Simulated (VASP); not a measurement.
# Tl (Fm-3m) in VASP: further runs

Runs on Tl. Level: r2SCAN. Tasks: single point.

Program: VASP 6.6.1. These are calculated values, not measurements. Logs are shortened: lines on timing, memory, paths and dates and some standing lists are left out, and cuts for length are marked.

**1. The cell of the first run**

Symmetry: Fm-3m, No. 225, cubic system. The conventional cell has a = 4.860 Å, b = 4.860 Å, c = 4.860 Å, α = 90.00°, β = 90.00°, γ = 90.00°. Within 4.5 Å of Tl (site symmetry m-3m) lie 12 Tl at 3.44 Å.

This isn't the form of Tl at room conditions, which is hcp.

**2. Single point, r2SCAN**

Contents of POSCAR:

```
Tl
1.0
    0.0000000000      2.4301159349      2.4301159349
    2.4301159349      0.0000000000      2.4301159349
    2.4301159349      2.4301159349      0.0000000000
Tl
1
Direct
    0.0000000000      0.0000000000      0.0000000000
```

Contents of INCAR.step1:

```
SYSTEM = Tl
PREC = Accurate
ENCUT = 520
ISMEAR = -1
SIGMA = 0.1
LREAL = .FALSE.
LASPH = .TRUE.
NELM = 100
NBANDS = 12
GGA = PE
ALGO = Normal
EDIFF = 1E-4
LWAVE = .TRUE.
LCHARG = .FALSE.
```

Contents of INCAR.step2:

```
SYSTEM = Tl
PREC = Accurate
ENCUT = 520
EDIFF = 1E-6
ISMEAR = -1
SIGMA = 0.1
LREAL = .FALSE.
LASPH = .TRUE.
NELM = 100
ALGO = Normal
ISIF = 2
LWAVE = .FALSE.
LCHARG = .FALSE.
METAGGA = R2SCAN
LMIXTAU = .TRUE.
NBANDS = 12
ISTART = 1
```

Contents of KPOINTS:

```
regular mesh
0
G
  12 12 12
  0 0 0
```

Potentials or basis: VASP PAW PBE potentials, release 64 (Tl_d).

Started as:

```sh
cat potpaw_PBE.64/Tl_d/POTCAR > POTCAR
cp INCAR.step1 INCAR
mpirun -np 1 vasp_std > vasp.out
cp INCAR.step2 INCAR
mpirun -np 1 vasp_std > vasp.out
```

OUTCAR:

```text
SYSTEM = Tl
   PREC = Accurate
   ENCUT = 520
   EDIFF = 1E-6
   ISMEAR = -1
   LREAL = .FALSE.
   LASPH = .TRUE.
   NELM = 100
   ISIF = 2
   METAGGA = R2SCAN
   ISTART = 1

 ion  position               nearest neighbor table
   1  0.000  0.000  0.000-

  LATTYP: Found a face centered cubic cell.
 ALAT       =     4.8602318698

  Lattice vectors:

 A1 = (   0.0000000000,   2.4301159349,   2.4301159349)
 A2 = (   2.4301159349,   0.0000000000,   2.4301159349)
 A3 = (   2.4301159349,   2.4301159349,   0.0000000000)

Analysis of symmetry for initial positions (statically):
=====================================================================
 Subroutine PRICEL returns:
 Original cell was already a primitive cell.

 Routine SETGRP: Setting up the symmetry group for a
 face centered cubic supercell.

 Subroutine GETGRP returns: Found 48 space group operations
 (whereof 48 operations were pure point group operations)
 out of a pool of 48 trial point group operations.

The static configuration has the point symmetry O_h .

Analysis of symmetry for dynamics (positions and initial velocities):
=====================================================================
 Subroutine PRICEL returns:
 Original cell was already a primitive cell.

 Routine SETGRP: Setting up the symmetry group for a
 face centered cubic supercell.

 Subroutine GETGRP returns: Found 48 space group operations
 (whereof 48 operations were pure point group operations)
 out of a pool of 48 trial point group operations.

The dynamic configuration has the point symmetry O_h .

 Subroutine INISYM returns: Found 48 space group operations
 (whereof 48 operations are pure point group operations),
 and found     1 'primitive' translations

----------------------------------------------------------------------------------------

                                     Primitive cell

  volume of cell :      28.7019

  direct lattice vectors                    reciprocal lattice vectors
     0.000000000  2.430115935  2.430115935    -0.205751501  0.205751501  0.205751501
     2.430115935  0.000000000  2.430115935     0.205751501 -0.205751501  0.205751501
     2.430115935  2.430115935  0.000000000     0.205751501  0.205751501 -0.205751501

  length of vectors
     3.436702913  3.436702913  3.436702913     0.356372053  0.356372053  0.356372053

[... 83 lines left out ...]
   NFREE  =      0    steps in history (QN), initial steepest desc. (CG)
   ISIF   =      2    stress and relaxation
   ISYM   =      2    0-nonsym 1-usesym 2-fastsym
   POTIM  = 0.5000    time-step for ionic-motion
   TEBEG  =    0.0;   TEEND  =   0.0 temperature during run
   PSTRESS=    0.0 pullay stress
   NELECT =      13.0000    total number of electrons
   NUPDOWN=      -1.0000    fix difference up-down
   EMIN   =  10.00;   EMAX   =-10.00  energy-range for DOS
   EFERMI =   0.00;   METHOD = LEGACY
   ISMEAR =    -1;   SIGMA  =   0.10  broadening in eV -4-tet -1-fermi 0-gaus
   EFERMI_NEDOS =   21; number of points for ismear=-14 and -15
   IALGO  =     38    algorithm
   IMIX   =      4    mixing-type and parameters
     AMIX     =   0.40;   BMIX     =  1.00
     AMIX_MAG =   1.60;   BMIX_MAG =  1.00
  volume/ion in A,a.u.               =      28.70       193.69
  Fermi-wavevector in a.u.,A,eV,Ry     =   1.257242  2.375843 21.506158  1.580658
  Thomas-Fermi vector in A             =   2.390911
   LORBIT       =      0    0 simple, 1 ext, 2 COOP (PROOUT), +10 PAW based schemes
   METAGGA = R2SCAN    functional components
   LHFCALC =     F    Hartree Fock is set to
   AEXX    =    0.0000 exact exchange contribution
   IVDW    =     0    specifies the selected vdW correction
   LEPSILON=     F    determine dielectric tensor
   LRPA    =     F    only Hartree local field effects (RPA)
 non-spin polarized calculation
  energy-cutoff  :      520.00
  volume of cell :       28.70
 maximum number of plane-waves:       789
 NGX is ok and might be reduce to    28

 number of electron      12.9999999 magnetization

 Free energy of the ion-electron system (eV)
  ---------------------------------------------------
  ext. energy  EPLUGINS =         0.00000000
  ---------------------------------------------------
  free energy    TOTEN  =       -53.16138498 eV

  energy without entropy =      -53.14242511  energy(sigma->0) =      -53.15190505

 E-fermi :   6.4606     XC(G=0): -10.8057

 val. band max:        6.4573468684   @ k =   0.5000   0.4167   0.0833
 cond. band min:       6.5182698347   @ k =  -0.4167   0.4167   0.1667
 fundamental gap:      0.0609229663
 Fermi energy:         6.4606192252

 k-point     1 :       0.0000    0.0000    0.0000
  band No.  band energies     occupation
      1      -5.6707      2.00000
      2      -5.6706      2.00000
      3      -5.6706      2.00000
      4      -5.3881      2.00000
      5      -5.3881      2.00000
      6      -3.9279      2.00000
      7      17.0976      0.00000
      8      17.0976      0.00000
      9      17.0976      0.00000
     10      18.1104      0.00000
     11      21.6803      0.00000
     12      22.2217      0.00000
[... 331 lines left out ...]
 k-point    24 :      -0.4167    0.1667    0.0000
  band No.  band energies     occupation
      1      -5.7877      2.00000
      2      -5.6590      2.00000
      3      -5.5429      2.00000
      4      -5.2643      2.00000
      5      -5.1679      2.00000
      6       1.1457      2.00000
      7       4.4107      2.00000
      8      11.2300      0.00000
      9      13.9679      0.00000
     10      16.6402      0.00000
     11      21.6197      0.00000
     12      22.2195      0.00000

 [... further k-points ...]

------------------------ aborting loop because EDIFF is reached ----------------------------------------

  FORCE on cell =-STRESS in cart. coord.  units (eV):
  Direction    XX          YY          ZZ          XY          YZ          ZX
  --------------------------------------------------------------------------------------
  -------------------------------------------------------------------------------------
  Total        0.2602153      0.2602153      0.2602153     -0.0000000     -0.0000000      0.0000000
  in kB       14.5255443     14.5255443     14.5255443     -0.0000000     -0.0000000      0.0000000
  external PRESSURE =      14.5255443 kB  Pullay stress =       0.0000000 kB

 VOLUME and BASIS-vectors are now :
 -----------------------------------------------------------------------------
  energy-cutoff  :      520.00
  volume of cell :       28.70
      direct lattice vectors                 reciprocal lattice vectors
     0.000000000  2.430115935  2.430115935    -0.205751501  0.205751501  0.205751501
     2.430115935  0.000000000  2.430115935     0.205751501 -0.205751501  0.205751501
     2.430115935  2.430115935  0.000000000     0.205751501  0.205751501 -0.205751501

 POSITION                                       TOTAL-FORCE (eV/Angst)
 -----------------------------------------------------------------------------------
      0.00000      0.00000      0.00000        -0.000000     -0.000000     -0.000000
 -----------------------------------------------------------------------------------
    total drift:                               -0.000000     -0.000000     -0.000000

  FREE ENERGIE OF THE ION-ELECTRON SYSTEM (eV)
  ---------------------------------------------------
  free  energy   TOTEN  =       -53.1613849826 eV

  energy  without entropy=      -53.1424251131  energy(sigma->0) =      -53.15190505
```

OUTCAR.step1:

```text
SYSTEM = Tl
   PREC = Accurate
   ENCUT = 520
   ISMEAR = -1
   LREAL = .FALSE.
   LASPH = .TRUE.
[... 577 lines left out ...]
 -----------------------------------------------------------------------------------
      0.00000      0.00000      0.00000         0.000000     -0.000000     -0.000000
 -----------------------------------------------------------------------------------
    total drift:                               -0.000000     -0.000000     -0.000000

  FREE ENERGIE OF THE ION-ELECTRON SYSTEM (eV)
  ---------------------------------------------------
  free  energy   TOTEN  =        -2.1955431163 eV

  energy  without entropy=       -2.1760772190  energy(sigma->0) =       -2.18581017
```

Run time: 1.9 min. Hardware: 1 thread of AMD EPYC 9755, shared host; peak memory 0.14 GiB.

What came out:

| Quantity | Value |
| --- | --- |
| Free energy | -53.1614 eV |
| Pressure | 1.5 GPa |
| Band gap on the k mesh | zero (an odd number of electrons rules out a gap without spin polarisation) |

Caveat: the PAW data sets were made with another functional, which shifts forces and pressure a little; spin-orbit coupling is left out, which moves the levels of the heavy elements.

**3. Single point, r2SCAN**

POSCAR is that of step 2.

Contents of INCAR.step1:

```
ALGO = Normal ; EDIFF = 1E-4
ENCUT = 520 ; GGA = PE
ISMEAR = -1 ; LASPH = True
LCHARG = False ; LREAL = False
LWAVE = True ; NBANDS = 12
NELM = 60 ; PREC = Accurate
SIGMA = 0.1
```

Contents of INCAR.step2:

```
ALGO = Normal ; EDIFF = 1E-6
ENCUT = 520 ; ISIF = 2
ISMEAR = -1 ; ISTART = 1
LASPH = True ; LCHARG = False
LMIXTAU = True ; LREAL = False
LWAVE = False ; METAGGA = R2SCAN
NBANDS = 12 ; NELM = 60
PREC = Accurate ; SIGMA = 0.1
```

Contents of KPOINTS:

```
k-points
0
Gamma
  12 12 12
```

Potentials or basis: VASP PAW PBE potentials, release 64 (Tl_d).

Started as:

```sh
cat potpaw_PBE.64/Tl_d/POTCAR > POTCAR
cp INCAR.step1 INCAR
mpirun -np 1 vasp_std > vasp.out
cp INCAR.step2 INCAR
mpirun -np 1 vasp_std > vasp.out
```

OUTCAR:

```text
EDIFF = 1E-6
   ENCUT = 520
   ISIF = 2
   ISMEAR = -1
   ISTART = 1
   LASPH = True
   LREAL = False
   METAGGA = R2SCAN
   NELM = 60
   PREC = Accurate

 ion  position               nearest neighbor table
   1  0.000  0.000  0.000-

  LATTYP: Found a face centered cubic cell.
 ALAT       =     4.8602318698

  Lattice vectors:

 A1 = (   0.0000000000,   2.4301159349,   2.4301159349)
 A2 = (   2.4301159349,   0.0000000000,   2.4301159349)
[... 538 lines left out ...]
     11      21.6197      0.00000
     12      22.2195      0.00000

 [... further k-points ...]

------------------------ aborting loop because EDIFF is reached ----------------------------------------

  FORCE on cell =-STRESS in cart. coord.  units (eV):
  Direction    XX          YY          ZZ          XY          YZ          ZX
  --------------------------------------------------------------------------------------
  -------------------------------------------------------------------------------------
  Total        0.2602153      0.2602153      0.2602153     -0.0000000     -0.0000000      0.0000000
  in kB       14.5255443     14.5255443     14.5255443     -0.0000000     -0.0000000      0.0000000
  external PRESSURE =      14.5255443 kB  Pullay stress =       0.0000000 kB

 VOLUME and BASIS-vectors are now :
 -----------------------------------------------------------------------------
  energy-cutoff  :      520.00
  volume of cell :       28.70
      direct lattice vectors                 reciprocal lattice vectors
     0.000000000  2.430115935  2.430115935    -0.205751501  0.205751501  0.205751501
     2.430115935  0.000000000  2.430115935     0.205751501 -0.205751501  0.205751501
     2.430115935  2.430115935  0.000000000     0.205751501  0.205751501 -0.205751501

 POSITION                                       TOTAL-FORCE (eV/Angst)
 -----------------------------------------------------------------------------------
      0.00000      0.00000      0.00000        -0.000000     -0.000000     -0.000000
 -----------------------------------------------------------------------------------
    total drift:                               -0.000000     -0.000000     -0.000000

  FREE ENERGIE OF THE ION-ELECTRON SYSTEM (eV)
  ---------------------------------------------------
  free  energy   TOTEN  =       -53.1613849826 eV

  energy  without entropy=      -53.1424251131  energy(sigma->0) =      -53.15190505
```

OUTCAR.step1:

```text
EDIFF = 1E-4
   ENCUT = 520
   GGA = PE
   ISMEAR = -1
   LASPH = True
[... 575 lines left out ...]

 POSITION                                       TOTAL-FORCE (eV/Angst)
 -----------------------------------------------------------------------------------
      0.00000      0.00000      0.00000         0.000000     -0.000000     -0.000000
 -----------------------------------------------------------------------------------
    total drift:                               -0.000000     -0.000000     -0.000000

  FREE ENERGIE OF THE ION-ELECTRON SYSTEM (eV)
  ---------------------------------------------------
  free  energy   TOTEN  =        -2.1955431163 eV

  energy  without entropy=       -2.1760772190  energy(sigma->0) =       -2.18581017
```

It took 2.1 min on 1 thread of AMD EPYC 9755, shared host; peak memory 0.15 GiB.

Results:

| Property | Result |
| --- | --- |
| Free energy | -53.1614 eV |
| Pressure | 1.5 GPa |
| Band gap on the k mesh | zero (an odd number of electrons rules out a gap without spin polarisation) |

Caveat: the PAW data sets were made with another functional, which shifts forces and pressure a little; spin-orbit coupling is left out, which moves the levels of the heavy elements.

**4. Single point, r2SCAN**

This run uses another cell than the first one, of 29.64 Å³/atom.

Contents of POSCAR:

```
Tl
1.0
    0.0000000000      2.4562482174      2.4562482174
    2.4562482174      0.0000000000      2.4562482174
    2.4562482174      2.4562482174      0.0000000000
Tl
1
Direct
    0.0000000000      0.0000000000      0.0000000000
```

Contents of INCAR.step1:

```
PREC = Accurate
ENCUT = 520
ISMEAR = -1
SIGMA = 0.1
LREAL = False
LASPH = True
NELM = 80
NBANDS = 12
GGA = PE
ALGO = Normal
EDIFF = 1E-4
LWAVE = True
LCHARG = False
```

Contents of INCAR.step2:

```
PREC = Accurate
ENCUT = 520
EDIFF = 1E-6
ISMEAR = -1
SIGMA = 0.1
LREAL = False
LASPH = True
NELM = 80
ALGO = Normal
ISIF = 2
LWAVE = False
LCHARG = False
METAGGA = R2SCAN
LMIXTAU = True
NBANDS = 12
ISTART = 1
```

Contents of KPOINTS:

```
Automatic mesh
0
Gamma
  12 12 12
```

Started as:

```sh
cat potpaw_PBE.64/Tl_d/POTCAR > POTCAR
cp INCAR.step1 INCAR
mpirun -np 1 vasp_std > vasp.out
cp INCAR.step2 INCAR
mpirun -np 1 vasp_std > vasp.out
```

Run time: 2.4 min. Hardware: 1 thread of AMD EPYC 9755, shared host; peak memory 0.14 GiB.

The run converged. Its results:

```
Free energy            : -53.1669 eV
Pressure               : 0.3 GPa
Band gap on the k mesh : zero (an odd number of electrons rules out a gap without spin polarisation)
```

Levels at points of the mesh, in eV from the Fermi level:
```
           k point  band 2  band 3  band 4  band 5  band 6  band 7  band 8  band 9  band 10  band 11
(0.00, 0.00, 0.00)  -12.09  -12.09  -11.83  -11.83  -10.17   10.34   10.34   10.34    11.60    14.80
(0.50, 0.00, 0.00)  -12.08  -12.08  -11.59  -11.59   -5.56   -2.77    8.27    8.27    11.01    12.81
(0.50, 0.50, 0.00)  -12.31  -11.61  -11.53  -11.53   -3.86   -1.72    4.16    4.16     7.87     9.23
```

Caveat: the PAW data sets were made with another functional, which shifts forces and pressure a little; spin-orbit coupling is left out, which moves the levels of the heavy elements.

The gap in the log of VASP goes by the Fermi energy; the results here count the filled bands.